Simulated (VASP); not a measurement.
# Al in VASP: a series of runs

Al is run at these levels: r2SCAN; tasks: single point.

Program: VASP 6.6.1. These are calculated values, not measurements. Logs are shortened: lines on timing, memory, paths and dates and some standing lists are left out, and cuts for length are marked.

**1. The cell of the first run**

The structure is tetragonal, space group I4/mmm (No. 139). Conventional cell: a = 2.722 Å, b = 2.722 Å, c = 4.172 Å, α = 90.00°, β = 90.00°, γ = 90.00°. Within 3.6 Å of Al (site symmetry 4/mmm) lie 12 Al at 2.72 to 2.84 Å.

**2. Single point, r2SCAN**

The input, POSCAR:

```
Al
1.0
    3.8492788677      0.0000000000      0.0000000000
    0.0000000000      3.8492788677      0.0000000000
   -1.9246394338      0.0000000000      2.0859145648
Al
2
Direct
    0.0000000000      0.0000000000      0.0000000000
    0.5000000000      0.5000000000      0.0000000000
```

The input, INCAR.step1:

```
PREC = Accurate
ENCUT = 520
ISMEAR = 0
SIGMA = 0.1
LREAL = F
LASPH = T
NELM = 60
ISYM = 0
NBANDS = 10
GGA = PE
ALGO = Normal
EDIFF = 1E-4
LWAVE = T
LCHARG = F
```

The input, INCAR.step2:

```
PREC = Accurate
ENCUT = 520
EDIFF = 1E-7
ISMEAR = 0
SIGMA = 0.1
LREAL = F
LASPH = T
NELM = 60
ALGO = Normal
ISIF = 2
LWAVE = F
LCHARG = T
METAGGA = R2SCAN
LMIXTAU = T
LELF = T
LVHAR = T
ISYM = 0
NBANDS = 10
ISTART = 1
```

The input, KPOINTS:

```
Automatic mesh
0
Gamma
  9 9 16
```

Potentials or basis: VASP PAW PBE potentials, release 64 (Al).

Started as:

```console
$ cat potpaw_PBE.64/Al/POTCAR > POTCAR
$ cp INCAR.step1 INCAR
$ mpirun -np 1 vasp_std > vasp.out
$ cp INCAR.step2 INCAR
$ mpirun -np 1 vasp_std > vasp.out
```

OUTCAR:

```text
PREC = Accurate
   ENCUT = 520
   EDIFF = 1E-7
   ISMEAR = 0
   LREAL = F
   LASPH = T
   NELM = 60
   ISIF = 2
   METAGGA = R2SCAN
   ISYM = 0
   ISTART = 1

 ion  position               nearest neighbor table
   1  0.000  0.000  0.000-   2 2.72   2 2.72   2 2.72   2 2.72   2 2.84   2 2.84   2 2.84   2 2.84

   2  0.500  0.500  0.000-   1 2.72   1 2.72   1 2.72   1 2.72   1 2.84   1 2.84   1 2.84   1 2.84

IMPORTANT INFORMATION: All symmetrisations will be switched off!
NOSYMM: (Re-)initialisation of all symmetry stuff for point group C_1.

----------------------------------------------------------------------------------------

                                     Primitive cell

  volume of cell :      30.9069

  direct lattice vectors                    reciprocal lattice vectors
     3.849278868  0.000000000  0.000000000     0.259788920  0.000000000  0.239703010
     0.000000000  3.849278868  0.000000000     0.000000000  0.259788920  0.000000000
    -1.924639434  0.000000000  2.085914565     0.000000000  0.000000000  0.479406020

  length of vectors
     3.849278868  3.849278868  2.838181904     0.353479584  0.259788920  0.479406020

  position of ions in fractional coordinates (direct lattice)
     0.000000000  0.000000000  0.000000000
     0.500000000  0.500000000  0.000000000

  ion indices of the primitive-cell ions
   primitive index   ion index
                 1           1
                 2           2

----------------------------------------------------------------------------------------

 KPOINTS: Automatic mesh

Automatic generation of k-mesh.
 Grid dimensions read from file:
 generate k-points for:    9    9   16

 Generating k-lattice:

  Cartesian coordinates                     Fractional coordinates (reciprocal lattice)
     0.028865436  0.000000000  0.026633668     0.111111111  0.000000000  0.000000000
     0.000000000  0.028865436  0.000000000     0.000000000  0.111111111  0.000000000
     0.000000000  0.000000000  0.029962876     0.000000000  0.000000000  0.062500000

  Length of vectors
     0.039275509  0.028865436  0.029962876

  Shift w.r.t. Gamma in fractional coordinates (k-lattice)
     0.000000000  0.000000000  0.000000000

 -----------------------------------------------------------------------------
|                                                                             |
|           W    W    AA    RRRRR   N    N  II  N    N   GGGG   !!!           |
|           W    W   A  A   R    R  NN   N  II  NN   N  G    G  !!!           |
|           W    W  A    A  R    R  N N  N  II  N N  N  G       !!!           |
|           W WW W  AAAAAA  RRRRR   N  N N  II  N  N N  G  GGG   !            |
|           WW  WW  A    A  R   R   N   NN  II  N   NN  G    G                |
|           W    W  A    A  R    R  N    N  II  N    N   GGGG   !!!           |
|                                                                             |
|     Your reciprocal lattice and k-lattice belong to different lattice       |
|     classes:                                                                |
|                                                                             |
|        The reciprocal lattice is base centered orthorhombic,                |
|        whereas your k-lattice is simple monoclinic.                         |
|                                                                             |
|     Results are often still useful ...                                      |
|                                                                             |
 -----------------------------------------------------------------------------

 WARNING: IBZKPT: internal override: KBLOWUP is changed to .FALSE.
      ... skipping the blow-up phase ...

 Subroutine IBZKPT returns following result:
 ===========================================

 Found    649 irreducible k-points:

 Following reciprocal coordinates:
            Coordinates               Weight
  0.000000  0.000000  0.000000      1.000000
  0.111111  0.000000  0.000000      2.000000
  0.222222  0.000000  0.000000      2.000000
  0.333333  0.000000  0.000000      2.000000
  0.444444  0.000000  0.000000      2.000000
  0.000000  0.111111  0.000000      2.000000
[... 16 lines left out ...]
 -0.111111  0.222222 -0.000000      2.000000
  0.000000  0.333333  0.000000      2.000000
 [... further k-points ...]
   k-points           NKPTS =    649   k-points in BZ     NKDIM =    649   number of bands    NBANDS=     10
   number of dos      NEDOS =    301   number of ions     NIONS =      2
   total plane-waves  NPLWV =  21600
   dimension x,y,z NGX =    30 NGY =   30 NGZ =   24
   dimension x,y,z NGXF=    60 NGYF=   60 NGZF=   48
   ions per type =               2
   NGX,Y,Z   is equivalent  to a cutoff of  12.96, 12.96, 14.06 a.u.
   NGXF,Y,Z  is equivalent  to a cutoff of  25.91, 25.91, 28.12 a.u.
 SYSTEM =  unknown system
   PREC   = accura    normal or accurate (medium, high low for compatibility)
   ISTART =      1    job   : 0-new  1-cont  2-samecut
   ICHARG =      0    charge: 1-file 2-atom 10-const
   ISPIN  =      1    spin polarized calculation?
   LNONCOLLINEAR =      F non collinear calculations
   LSORBIT =      F    spin-orbit coupling
   LASPH  =      T    aspherical Exc in radial PAW
   ENCUT  =  520.0 eV  38.22 Ry    6.18 a.u.   7.16  7.16  5.28*2*pi/ulx,y,z
   NELM   =     60;   NELMIN=  2; NELMDL=  0     # of ELM steps
   EDIFF  = 0.1E-06   stopping-criterion for ELM
   LREAL  =      F    real-space projection
   EDIFFG = 0.1E-05   stopping-criterion for IOM
   NSW    =      0    number of steps for IOM
   IBRION =     -1    ionic relax: 0-MD 1-quasi-New 2-CG
   NFREE  =      0    steps in history (QN), initial steepest desc. (CG)
   ISIF   =      2    stress and relaxation
   ISYM   =      0    0-nonsym 1-usesym 2-fastsym
   POTIM  = 0.5000    time-step for ionic-motion
   TEBEG  =    0.0;   TEEND  =   0.0 temperature during run
   PSTRESS=    0.0 pullay stress
   NELECT =       6.0000    total number of electrons
   NUPDOWN=      -1.0000    fix difference up-down
   EMIN   =  10.00;   EMAX   =-10.00  energy-range for DOS
   EFERMI =   0.00;   METHOD = LEGACY
   ISMEAR =     0;   SIGMA  =   0.10  broadening in eV -4-tet -1-fermi 0-gaus
   EFERMI_NEDOS =   21; number of points for ismear=-14 and -15
   IALGO  =     38    algorithm
   IMIX   =      4    mixing-type and parameters
     AMIX     =   0.40;   BMIX     =  1.00
     AMIX_MAG =   1.60;   BMIX_MAG =  1.00
  volume/ion in A,a.u.               =      15.45       104.28
  Fermi-wavevector in a.u.,A,eV,Ry     =   0.947924  1.791317 12.225648  0.898560
  Thomas-Fermi vector in A             =   2.076064
   LORBIT       =      0    0 simple, 1 ext, 2 COOP (PROOUT), +10 PAW based schemes
   METAGGA = R2SCAN    functional components
   LHFCALC =     F    Hartree Fock is set to
   AEXX    =    0.0000 exact exchange contribution
   IVDW    =     0    specifies the selected vdW correction
   LEPSILON=     F    determine dielectric tensor
   LRPA    =     F    only Hartree local field effects (RPA)
 non-spin polarized calculation
 Gauss-broadening in eV      SIGMA  =   0.10
  energy-cutoff  :      520.00
  volume of cell :       30.91
 maximum number of plane-waves:       849
 NGX is ok and might be reduce to    30

 number of electron       6.0000000 magnetization

 Free energy of the ion-electron system (eV)
  ---------------------------------------------------
  ext. energy  EPLUGINS =         0.00000000
  ---------------------------------------------------
  free energy    TOTEN  =       -13.44357985 eV

  energy without entropy =      -13.44105332  energy(sigma->0) =      -13.44231658

 E-fermi :   8.7321     XC(G=0): -11.1540

 val. band max:        8.7310309430   @ k =  -0.2222   0.1111   0.1875
 cond. band min:       8.7406443187   @ k =  -0.3333   0.1111   0.1875
 fundamental gap:      0.0096133757
 Fermi energy:         8.7320577267

 k-point     1 :       0.0000    0.0000    0.0000
  band No.  band energies     occupation
      1      -3.5970      2.00000
      2       5.8574      2.00000
      3       7.6103      2.00000
      4      13.9314      0.00000
      5      14.2761      0.00000
      6      14.8660      0.00000
      7      18.8135      0.00000
      8      21.8419      0.00000
      9      22.8401      0.00000
     10      22.8404      0.00000

 k-point     2 :       0.1111    0.0000    0.0000
  band No.  band energies     occupation
      1      -3.3548      2.00000
      2       6.0766      2.00000
      3       7.8127      2.00000
      4      11.1263      0.00000
      5      14.6584      0.00000
      6      16.2858      0.00000
      7      19.8006      0.00000
      8      20.6477      0.00000
      9      21.0882      0.00000
     10      22.6047      0.00000

 k-point     3 :       0.2222    0.0000    0.0000
  band No.  band energies     occupation
      1      -2.6308      2.00000
      2       6.7349      2.00000
      3       7.5288      2.00000
      4       8.9218      0.00729
      5      15.1523      0.00000
      6      16.6403      0.00000
      7      17.4536      0.00000
      8      18.4459      0.00000
      9      23.1781      0.00000
     10      23.2684      0.00000

 k-point     4 :       0.3333    0.0000    0.0000
  band No.  band energies     occupation
      1      -1.4326      2.00000
      2       4.8338      2.00000
      3       7.8340      2.00000
      4       9.8765      0.00000
      5      13.7909      0.00000
      6      15.8359      0.00000
      7      16.0118      0.00000
      8      18.8734      0.00000
      9      20.9325      0.00000
     10      24.1837      0.00000

 k-point     5 :       0.4444    0.0000    0.0000
  band No.  band energies     occupation
      1       0.2267      2.00000
      2       2.3276      2.00000
      3       9.3762      0.00000
      4      11.3629      0.00000
      5      11.4646      0.00000
      6      13.4741      0.00000
      7      17.2629      0.00000
      8      18.9091      0.00000
      9      20.6827      0.00000
     10      22.8612      0.00000

 k-point     6 :       0.0000    0.1111    0.0000
  band No.  band energies     occupation
      1      -3.4662      2.00000
      2       4.4564      2.00000
      3       9.2298      0.00000
      4      14.0616      0.00000
      5      14.3838      0.00000
      6      14.9771      0.00000
      7      18.9374      0.00000
      8      20.9479      0.00000
      9      21.7983      0.00000
     10      21.8357      0.00000
[... 183 lines left out ...]
 k-point    21 :      -0.3333    0.2222   -0.0000
  band No.  band energies     occupation
      1      -0.9184      2.00000
      2       4.5960      2.00000
      3       5.5226      2.00000
      4      10.8559      0.00000
      5      13.7706      0.00000
      6      16.4721      0.00000
      7      19.3403      0.00000
      8      19.3547      0.00000
      9      21.3397      0.00000
     10      21.6371      0.00000

 k-point    22 :      -0.2222    0.2222   -0.0000
  band No.  band energies     occupation
      1      -2.1119      2.00000
      2       3.5674      2.00000
      3       8.3002      2.00000
      4      12.6654      0.00000
      5      13.7048      0.00000
      6      15.6048      0.00000
      7      17.9615      0.00000
      8      20.3850      0.00000
      9      21.5889      0.00000
     10      23.5960      0.00000

 k-point    23 :      -0.1111    0.2222   -0.0000
  band No.  band energies     occupation
      1      -2.8331      2.00000
      2       2.8832      2.00000
      3      11.3495      0.00000
      4      12.1311      0.00000
      5      15.1024      0.00000
      6      16.7936      0.00000
      7      16.8611      0.00000
      8      19.9944      0.00000
      9      21.0985      0.00000
     10      21.7210      0.00000

 k-point    24 :       0.0000    0.3333    0.0000
  band No.  band energies     occupation
      1      -2.4239      2.00000
      2       1.0312      2.00000
      3      14.3915      0.00000
      4      15.1006      0.00000
      5      15.2461      0.00000
      6      15.8661      0.00000
      7      18.1450      0.00000
      8      18.5570      0.00000
      9      18.8557      0.00000
     10      19.9066      0.00000

 [... further k-points ...]
[... 5 lines left out ...]
  --------------------------------------------------------------------------------------
  -------------------------------------------------------------------------------------
  Total        0.9150965      0.9434883      0.0070092     -0.0000000     -0.0000000      0.0028684
  in kB       47.4375434     48.9093440      0.3633478     -0.0000018     -0.0000022      0.1486923
  external PRESSURE =      32.2367451 kB  Pullay stress =       0.0000000 kB

 VOLUME and BASIS-vectors are now :
 -----------------------------------------------------------------------------
  energy-cutoff  :      520.00
  volume of cell :       30.91
      direct lattice vectors                 reciprocal lattice vectors
     3.849278868  0.000000000  0.000000000     0.259788920  0.000000000  0.239703010
     0.000000000  3.849278868  0.000000000     0.000000000  0.259788920  0.000000000
    -1.924639434  0.000000000  2.085914565     0.000000000  0.000000000  0.479406020

 POSITION                                       TOTAL-FORCE (eV/Angst)
 -----------------------------------------------------------------------------------
      0.00000      0.00000      0.00000        -0.000000      0.000000     -0.000000
      1.92464      1.92464      0.00000         0.000000     -0.000000      0.000000
 -----------------------------------------------------------------------------------
    total drift:                                0.000000      0.000000     -0.000000

  FREE ENERGIE OF THE ION-ELECTRON SYSTEM (eV)
  ---------------------------------------------------
  free  energy   TOTEN  =       -13.4435798459 eV

  energy  without entropy=      -13.4410533196  energy(sigma->0) =      -13.44231658
```

Run time: 10 min. Hardware: 1 thread of Intel Xeon Platinum 8488C (Sapphire Rapids), shared host; peak memory 0.28 GiB.

What came out:

```yaml
Free_energy: -13.4436 eV
Pressure: 3.2 GPa
Band_gap_on_the_k_mesh: zero (bands 3 and 4 overlap by 11.43 eV)
```

Levels at points of the mesh, in eV from the Fermi level:
```
           k point  band 1  band 2  band 3  band 4  band 5  band 6  band 7
(0.00, 0.00, 0.00)  -12.33   -2.87   -1.12    5.20    5.54    6.13   10.08
(0.00, 0.00, 0.50)   -4.15   -2.87   -2.84   -1.12    5.20    5.54    6.13
```

Caveat: the cell stands under pressure; the PAW data sets were made with another functional, which shifts forces and pressure a little.

**3. Single point, r2SCAN**

This run uses another cell than the first one, of 15.49 Å³/atom.

The input, POSCAR:

```
Al
1.0
    3.8492788510      0.0000000000      0.0003587708
    0.0000000000      3.8492788677      0.0000000000
   -1.9244450084      0.0000000000      2.0908044406
Al
2
Direct
    0.0000000000      0.0000000000      0.0000000000
    0.5000000000      0.5000000000      0.0000000000
```

The input, INCAR.step1:

```
SYSTEM = Al
PREC     = Accurate       ! precision mode
ENCUT    = 520            ! plane-wave cutoff, eV
ISMEAR   = 0              ! smearing method
SIGMA    = 0.1            ! smearing width, eV
LREAL    = .False.        ! projectors in reciprocal space
LASPH    = .True.         ! aspherical terms in the spheres
NELM     = 100            ! most SCF steps
NBANDS   = 10             ! bands
ISYM     = 0            
GGA      = PE             ! functional
ALGO     = Normal         ! electronic algorithm
EDIFF    = 1E-4           ! SCF threshold, eV
LWAVE    = .True.         ! write WAVECAR
LCHARG   = .False.        ! write CHGCAR
```

The input, INCAR.step2:

```
SYSTEM = Al
PREC     = Accurate       ! precision mode
ENCUT    = 520            ! plane-wave cutoff, eV
EDIFF    = 1E-6           ! SCF threshold, eV
ISMEAR   = 0              ! smearing method
SIGMA    = 0.1            ! smearing width, eV
LREAL    = .False.        ! projectors in reciprocal space
LASPH    = .True.         ! aspherical terms in the spheres
NELM     = 100            ! most SCF steps
ALGO     = Normal         ! electronic algorithm
ISIF     = 2              ! what is computed and relaxed
LWAVE    = .False.        ! write WAVECAR
LCHARG   = .False.        ! write CHGCAR
METAGGA  = R2SCAN         ! meta-GGA
LMIXTAU  = .True.       
NBANDS   = 10             ! bands
ISYM     = 0            
ISTART   = 1
```

The input, KPOINTS:

```
regular mesh
0
Gamma
  9 9 16
  0 0 0
```

Potentials or basis: VASP PAW PBE potentials, release 64 (Al).

Started as:

```console
$ cat potpaw_PBE.64/Al/POTCAR > POTCAR
$ cp INCAR.step1 INCAR
$ mpirun -np 1 vasp_std > vasp.out
$ cp INCAR.step2 INCAR
$ mpirun -np 1 vasp_std > vasp.out
```

Wall time 7.5 min (1 thread of Intel Xeon Platinum 8488C (Sapphire Rapids), shared host); peak memory 0.28 GiB.

The run converged. Its results:

```
Free energy            : -13.4435 eV
Pressure               : 3.0 GPa
Band gap on the k mesh : zero (bands 3 and 4 overlap by 11.39 eV)
```

Stress tensor (GPa, compression positive):
```
 4.61  0.00 -0.01
 0.00  4.81  0.00
-0.01  0.00 -0.36
```

Levels at points of the mesh, in eV from the Fermi level:
```
           k point  band 1  band 2  band 3  band 4  band 5  band 6
(0.00, 0.00, 0.00)  -12.30   -2.85   -1.10    5.20    5.52    6.13
(0.00, 0.00, 0.50)   -4.16   -2.86   -2.85   -1.10    5.20    5.52
```

Caveat: the stress differs along the axes, from -0 to 5 GPa; the PAW data sets were made with another functional, which shifts forces and pressure a little.

[end of part 1 of 2]

The gap in the log of VASP goes by the Fermi energy; the results here count the filled bands.